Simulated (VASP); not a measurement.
# FeO (Fm-3m) in VASP: further runs

The runs below take FeO through single point, with r2SCAN.

All numbers are computed with VASP 6.6.1; they aren't measurements. Logs are shortened: lines on timing, memory, paths and dates and some standing lists are left out, and cuts for length are marked.

## Step 1: The cell of the first run

Symmetry: Fm-3m, No. 225, cubic system. Conventional cell: a = 4.348 Å, b = 4.348 Å, c = 4.348 Å, α = 90.00°, β = 90.00°, γ = 90.00°. Within 2.9 Å of Fe (site symmetry m-3m) lie 6 O at 2.17 Å. O (site symmetry m-3m) has 6 Fe at 2.17 Å within 2.9 Å.

## Step 2: Single point, r2SCAN, collinear spin, ferromagnetic start (10.27 Å³/atom)

File POSCAR:

```
FeO
1.0
    0.0000000000      2.1739750543      2.1739750543
    2.1739750543      0.0000000000      2.1739750543
    2.1739750543      2.1739750543      0.0000000000
Fe O
1 1
Direct
    0.0000000000      0.0000000000      0.0000000000
    0.5000000000      0.5000000000      0.5000000000
```

File INCAR.step1:

```
PREC = Accurate
ENCUT = 660
ISMEAR = 0
SIGMA = 0.1
LREAL = F
LASPH = T
NELM = 200
ISPIN = 2
MAGMOM = 3.87 0.33
LMAXMIX = 4
NBANDS = 18
GGA = PE
ALGO = Normal
EDIFF = 1E-5
LWAVE = T
LCHARG = F
GGA_COMPAT = F
```

File INCAR.step2:

```
PREC = Accurate
ENCUT = 660
EDIFF = 1E-6
ISMEAR = 0
SIGMA = 0.1
LREAL = F
LASPH = T
NELM = 200
ALGO = Normal
ISIF = 2
LWAVE = F
LCHARG = F
ISPIN = 2
MAGMOM = 3.87 0.33
LORBIT = 11
LMAXMIX = 4
METAGGA = R2SCAN
LMIXTAU = T
NBANDS = 18
ISTART = 1
GGA_COMPAT = F
```

File KPOINTS:

```
regular mesh
0
Gamma
  16 16 16
```

Potentials or basis: VASP PAW PBE potentials, release 64 (Fe, O).

Command:

```sh
cat potpaw_PBE.64/Fe/POTCAR potpaw_PBE.64/O/POTCAR > POTCAR
cp INCAR.step1 INCAR
mpirun -np 1 vasp_std > vasp.out
cp INCAR.step2 INCAR
mpirun -np 1 vasp_std > vasp.out
```

OUTCAR:

```text
PREC = Accurate
   ENCUT = 660
   EDIFF = 1E-6
   ISMEAR = 0
   LREAL = F
   LASPH = T
   NELM = 200
   ISIF = 2
   ISPIN = 2
   LORBIT = 11
   METAGGA = R2SCAN
   ISTART = 1

 ion  position               nearest neighbor table
   1  0.000  0.000  0.000-   2 2.17   2 2.17   2 2.17   2 2.17   2 2.17   2 2.17
   2  0.500  0.500  0.500-   1 2.17   1 2.17   1 2.17   1 2.17   1 2.17   1 2.17

  LATTYP: Found a face centered cubic cell.
 ALAT       =     4.3479501086

  Lattice vectors:

 A1 = (   0.0000000000,   2.1739750543,   2.1739750543)
 A2 = (   2.1739750543,   0.0000000000,   2.1739750543)
 A3 = (   2.1739750543,   2.1739750543,   0.0000000000)

Analysis of symmetry for initial positions (statically):
=====================================================================
 Subroutine PRICEL returns:
 Original cell was already a primitive cell.

 Routine SETGRP: Setting up the symmetry group for a
 face centered cubic supercell.

 Subroutine GETGRP returns: Found 48 space group operations
 (whereof 48 operations were pure point group operations)
 out of a pool of 48 trial point group operations.

The static configuration has the point symmetry O_h .

Analysis of symmetry for dynamics (positions and initial velocities):
=====================================================================
 Subroutine PRICEL returns:
 Original cell was already a primitive cell.

 Routine SETGRP: Setting up the symmetry group for a
 face centered cubic supercell.

 Subroutine GETGRP returns: Found 48 space group operations
 (whereof 48 operations were pure point group operations)
 out of a pool of 48 trial point group operations.

The dynamic configuration has the point symmetry O_h .

Analysis of structural, dynamic, and magnetic symmetry:
=====================================================================
 Subroutine PRICEL returns:
 Original cell was already a primitive cell.

 Routine SETGRP: Setting up the symmetry group for a
 face centered cubic supercell.

 Subroutine GETGRP returns: Found 48 space group operations
 (whereof 48 operations were pure point group operations)
 out of a pool of 48 trial point group operations.

The overall configuration has the point symmetry O_h .

 Subroutine INISYM returns: Found 48 space group operations
 (whereof 48 operations are pure point group operations),
 and found     1 'primitive' translations

----------------------------------------------------------------------------------------

                                     Primitive cell

  volume of cell :      20.5491

  direct lattice vectors                    reciprocal lattice vectors
     0.000000000  2.173975054  2.173975054    -0.229993439  0.229993439  0.229993439
     2.173975054  0.000000000  2.173975054     0.229993439 -0.229993439  0.229993439
     2.173975054  2.173975054  0.000000000     0.229993439  0.229993439 -0.229993439

  length of vectors
     3.074465006  3.074465006  3.074465006     0.398360323  0.398360323  0.398360323

  position of ions in fractional coordinates (direct lattice)
     0.000000000  0.000000000  0.000000000
     0.500000000  0.500000000  0.500000000

  ion indices of the primitive-cell ions
   primitive index   ion index
                 1           1
                 2           2

----------------------------------------------------------------------------------------

 KPOINTS: regular mesh

Automatic generation of k-mesh.
 Grid dimensions read from file:
 generate k-points for:   16   16   16

 Generating k-lattice:

  Cartesian coordinates                     Fractional coordinates (reciprocal lattice)
    -0.014374590  0.014374590  0.014374590     0.062500000  0.000000000  0.000000000
     0.014374590 -0.014374590  0.014374590     0.000000000  0.062500000  0.000000000
     0.014374590  0.014374590 -0.014374590     0.000000000  0.000000000  0.062500000

  Length of vectors
     0.024897520  0.024897520  0.024897520

  Shift w.r.t. Gamma in fractional coordinates (k-lattice)
     0.000000000  0.000000000  0.000000000

 Subroutine IBZKPT returns following result:
 ===========================================

 Found    145 irreducible k-points:

 Following reciprocal coordinates:
            Coordinates               Weight
  0.000000  0.000000  0.000000      1.000000
  0.062500  0.000000  0.000000      8.000000
  0.125000  0.000000  0.000000      8.000000
  0.187500  0.000000  0.000000      8.000000
  0.250000  0.000000  0.000000      8.000000
  0.312500  0.000000  0.000000      8.000000
[... 16 lines left out ...]
 -0.125000  0.062500  0.000000     24.000000
 -0.062500  0.062500  0.000000     12.000000
 [... further k-points ...]
   k-points           NKPTS =    145   k-points in BZ     NKDIM =    145   number of bands    NBANDS=     18
   number of dos      NEDOS =    301   number of ions     NIONS =      2
   total plane-waves  NPLWV =  21952
   dimension x,y,z NGX =    28 NGY =   28 NGZ =   28
   dimension x,y,z NGXF=    56 NGYF=   56 NGZF=   56
   ions per type =               1   1
   NGX,Y,Z   is equivalent  to a cutoff of  15.14, 15.14, 15.14 a.u.
   NGXF,Y,Z  is equivalent  to a cutoff of  30.28, 30.28, 30.28 a.u.
 SYSTEM =  unknown system
   PREC   = accura    normal or accurate (medium, high low for compatibility)
   ISTART =      1    job   : 0-new  1-cont  2-samecut
   ICHARG =      0    charge: 1-file 2-atom 10-const
   ISPIN  =      2    spin polarized calculation?
   LNONCOLLINEAR =      F non collinear calculations
   LSORBIT =      F    spin-orbit coupling
   LASPH  =      T    aspherical Exc in radial PAW
   ENCUT  =  660.0 eV  48.51 Ry    6.96 a.u.   6.44  6.44  6.44*2*pi/ulx,y,z
   NELM   =    200;   NELMIN=  2; NELMDL=  0     # of ELM steps
   EDIFF  = 0.1E-05   stopping-criterion for ELM
   LREAL  =      F    real-space projection
   EDIFFG = 0.1E-04   stopping-criterion for IOM
   NSW    =      0    number of steps for IOM
   IBRION =     -1    ionic relax: 0-MD 1-quasi-New 2-CG
   NFREE  =      0    steps in history (QN), initial steepest desc. (CG)
   ISIF   =      2    stress and relaxation
   ISYM   =      2    0-nonsym 1-usesym 2-fastsym
   POTIM  = 0.5000    time-step for ionic-motion
   TEBEG  =    0.0;   TEEND  =   0.0 temperature during run
   PSTRESS=    0.0 pullay stress
   NELECT =      14.0000    total number of electrons
   NUPDOWN=      -1.0000    fix difference up-down
   EMIN   =  10.00;   EMAX   =-10.00  energy-range for DOS
   EFERMI =   0.00;   METHOD = LEGACY
   ISMEAR =     0;   SIGMA  =   0.10  broadening in eV -4-tet -1-fermi 0-gaus
   EFERMI_NEDOS =   21; number of points for ismear=-14 and -15
   IALGO  =     38    algorithm
   IMIX   =      4    mixing-type and parameters
     AMIX     =   0.40;   BMIX     =  1.00
     AMIX_MAG =   1.60;   BMIX_MAG =  1.00
  volume/ion in A,a.u.               =      10.27        69.34
  Fermi-wavevector in a.u.,A,eV,Ry     =   1.440521  2.722190 28.233463  2.075101
  Thomas-Fermi vector in A             =   2.559256
   LORBIT       =     11    0 simple, 1 ext, 2 COOP (PROOUT), +10 PAW based schemes
   METAGGA = R2SCAN    functional components
   LHFCALC =     F    Hartree Fock is set to
   AEXX    =    0.0000 exact exchange contribution
   IVDW    =     0    specifies the selected vdW correction
   LEPSILON=     F    determine dielectric tensor
   LRPA    =     F    only Hartree local field effects (RPA)
 spin polarized calculation
 Gauss-broadening in eV      SIGMA  =   0.10
  energy-cutoff  :      660.00
  volume of cell :       20.55
 maximum number of plane-waves:       817
 NGX is ok and might be reduce to    28

 number of electron      14.0000000 magnetization       4.0006790

 Free energy of the ion-electron system (eV)
  ---------------------------------------------------
  ext. energy  EPLUGINS =         0.00000000
  ---------------------------------------------------
  free energy    TOTEN  =       -22.79397603 eV

  energy without entropy =      -22.78713335  energy(sigma->0) =      -22.79055469

 E-fermi :   6.2806     XC(G=0): -12.6209

 val. band max:        6.2781120394   @ k =  -0.3750   0.2500   0.0000
 cond. band min:       6.2872118031   @ k =  -0.3125   0.3750   0.1875
 fundamental gap:      0.0090997637
 Fermi energy:         6.2805678510

 spin component 1

 k-point     1 :       0.0000    0.0000    0.0000
  band No.  band energies     occupation
      1     -15.8267      1.00000
      2       1.4166      1.00000
      3       1.4166      1.00000
      4       1.4166      1.00000
      5       1.4763      1.00000
      6       1.4763      1.00000
[... 10 lines left out ...]
     17      26.8744      0.00000
     18      29.9645      0.00000
[... 463 lines left out ...]
 k-point    24 :      -0.0625    0.0625    0.0000
  band No.  band energies     occupation
      1     -15.7340      1.00000
      2       0.5889      1.00000
      3       0.6130      1.00000
      4       1.0223      1.00000
      5       1.4585      1.00000
      6       1.5262      1.00000
[... 10 lines left out ...]
     17      28.3058      0.00000
     18      30.8676      0.00000

 [... further k-points ...]

 spin component 2

 k-point     1 :       0.0000    0.0000    0.0000
  band No.  band energies     occupation
      1     -15.2947      1.00000
      2       2.5160      1.00000
      3       2.5160      1.00000
      4       2.5160      1.00000
      5       5.5545      1.00000
      6       5.5546      1.00000
[... 10 lines left out ...]
     17      28.9721      0.00000
     18      31.3819      0.00000
[... 463 lines left out ...]
 k-point    24 :      -0.0625    0.0625    0.0000
  band No.  band energies     occupation
      1     -15.1970      1.00000
      2       1.7623      1.00000
      3       2.2336      1.00000
      4       2.3126      1.00000
      5       5.6184      1.00000
      6       5.6522      1.00000
[... 10 lines left out ...]
     17      30.2212      0.00000
     18      32.4283      0.00000

 [... further k-points ...]

------------------------ aborting loop because EDIFF is reached ----------------------------------------

  FORCE on cell =-STRESS in cart. coord.  units (eV):
  Direction    XX          YY          ZZ          XY          YZ          ZX
  --------------------------------------------------------------------------------------
  -------------------------------------------------------------------------------------
  Total       -1.3925203     -1.3925203     -1.3925203      0.0000000      0.0000000     -0.0000000
  in kB     -108.5721564   -108.5721564   -108.5721564      0.0000000      0.0000000     -0.0000000
  external PRESSURE =    -108.5721564 kB  Pullay stress =       0.0000000 kB

 VOLUME and BASIS-vectors are now :
 -----------------------------------------------------------------------------
  energy-cutoff  :      660.00
  volume of cell :       20.55
      direct lattice vectors                 reciprocal lattice vectors
     0.000000000  2.173975054  2.173975054    -0.229993439  0.229993439  0.229993439
     2.173975054  0.000000000  2.173975054     0.229993439 -0.229993439  0.229993439
     2.173975054  2.173975054  0.000000000     0.229993439  0.229993439 -0.229993439

 POSITION                                       TOTAL-FORCE (eV/Angst)
 -----------------------------------------------------------------------------------
      0.00000      0.00000      0.00000        -0.000000     -0.000000     -0.000000
      2.17398      2.17398      2.17398         0.000000      0.000000      0.000000
 -----------------------------------------------------------------------------------
    total drift:                                0.000000      0.000000      0.000000

  FREE ENERGIE OF THE ION-ELECTRON SYSTEM (eV)
  ---------------------------------------------------
  free  energy   TOTEN  =       -22.7939760256 eV

  energy  without entropy=      -22.7871333536  energy(sigma->0) =      -22.79055469

 total charge

# of ion       s       p       d       tot
------------------------------------------
    1        0.272   0.343   6.047   6.662
    2        1.553   3.469   0.000   5.022
--------------------------------------------------
tot          1.825   3.812   6.047  11.683

 magnetization (x)

# of ion       s       p       d       tot
------------------------------------------
    1        0.028   0.017   3.643   3.688
    2        0.030   0.243   0.000   0.273
--------------------------------------------------
tot          0.058   0.260   3.643   3.961
```

Wall time 14 min (1 thread of Oxide Virtual Turin-like, shared host); peak memory 0.23 GiB.

Results:

- Free energy: -22.7940 eV
- Pressure: -10.9 GPa
- Band gap on the k mesh: zero (filled and empty bands overlap)
- Net moment: 4.00 μB per cell
- Site moments: Fe +3.69; O +0.27 μB
- Valence electrons inside the program's atomic spheres: Fe 6.66; O 5.02

Caveat: the cell stands under tension; the PAW data sets were made with another functional, which shifts forces and pressure a little; a cell with one magnetic atom can't hold antiferromagnetic order, which such compounds often take; semilocal functionals often make such compounds metallic where correlation or magnetic order opens a gap, which also shifts bond lengths.

## Step 3: Single point, r2SCAN, collinear spin, ferromagnetic start

POSCAR is that of step 2.

File INCAR.step1:

```
PREC = Accurate ; ENCUT = 660
ISMEAR = 1 ; SIGMA = 0.1
LREAL = False ; LASPH = True
NELM = 200 ; ISPIN = 2
MAGMOM = 3.87 0.33 ; LMAXMIX = 4
NBANDS = 18 ; GGA = PE
ALGO = Normal ; EDIFF = 1E-5
LWAVE = True ; LCHARG = False
GGA_COMPAT = False
```

File INCAR.step2:

```
PREC = Accurate ; ENCUT = 660
EDIFF = 1E-6 ; ISMEAR = 1
SIGMA = 0.1 ; LREAL = False
LASPH = True ; NELM = 200
ALGO = Normal ; ISIF = 2
LWAVE = False ; LCHARG = False
ISPIN = 2 ; MAGMOM = 3.87 0.33
LORBIT = 11 ; LMAXMIX = 4
METAGGA = R2SCAN ; LMIXTAU = True
NBANDS = 18 ; ISTART = 1
GGA_COMPAT = False
```

KPOINTS is that of step 2.

Potentials or basis: VASP PAW PBE potentials, release 64 (Fe, O).

Command:

```sh
cat potpaw_PBE.64/Fe/POTCAR potpaw_PBE.64/O/POTCAR > POTCAR
cp INCAR.step1 INCAR
mpirun -np 1 vasp_std > vasp.out
cp INCAR.step2 INCAR
mpirun -np 1 vasp_std > vasp.out
```

It took 14 min on 1 thread of Oxide Virtual Turin-like, shared host; peak memory 0.24 GiB.

Results (log left out):

```yaml
Free_energy: -22.7905 eV
Pressure: -10.9 GPa
Band_gap_on_the_k_mesh: zero (filled and empty bands overlap)
Net_moment: 4.00 μB per cell
Site_moments: Fe +3.69; O +0.27 μB
Valence_electrons_inside_the_program's_atomic_spheres: Fe 6.66; O 5.02
```

Levels at points of the mesh, in eV from the Fermi level:
Spin up:
| k point | band 5 | band 6 | band 7 | band 8 | band 9 | band 10 | band 11 | band 12 | band 13 | band 14 |
| --- | --- | --- | --- | --- | --- | --- | --- | --- | --- | --- |
| (0.00, 0.00, 0.00) | -4.81 | -4.81 | -4.41 | -4.41 | -4.41 | -0.18 | 15.56 | 16.87 | 16.87 | 16.87 |
| (0.50, 0.00, 0.00) | -4.16 | -4.16 | -3.52 | -1.32 | -1.32 | 4.03 | 8.32 | 12.55 | 12.55 | 19.28 |
| (0.50, 0.50, 0.00) | -5.55 | -4.47 | -4.02 | -3.91 | -3.91 | 5.08 | 8.76 | 10.49 | 14.78 | 14.78 |
Spin down:
```tsv
k point	band 2	band 3	band 4	band 5	band 6	band 7	band 8	band 9
(0.00, 0.00, 0.00)	-3.77	-3.77	-3.77	-0.73	-0.73	-0.73	0.59	0.59
(0.50, 0.00, 0.00)	-8.44	-5.53	-5.53	0.40	0.40	0.57	3.08	3.08
(0.50, 0.50, 0.00)	-7.39	-4.96	-4.96	-2.08	0.72	0.72	1.14	1.50
```

Caveat: the cell stands under tension; the PAW data sets were made with another functional, which shifts forces and pressure a little; a cell with one magnetic atom can't hold antiferromagnetic order, which such compounds often take; semilocal functionals often make such compounds metallic where correlation or magnetic order opens a gap, which also shifts bond lengths. With open d or f shells a metallic result of r2SCAN can be an artefact of self-interaction; +U or a hybrid may open a gap.
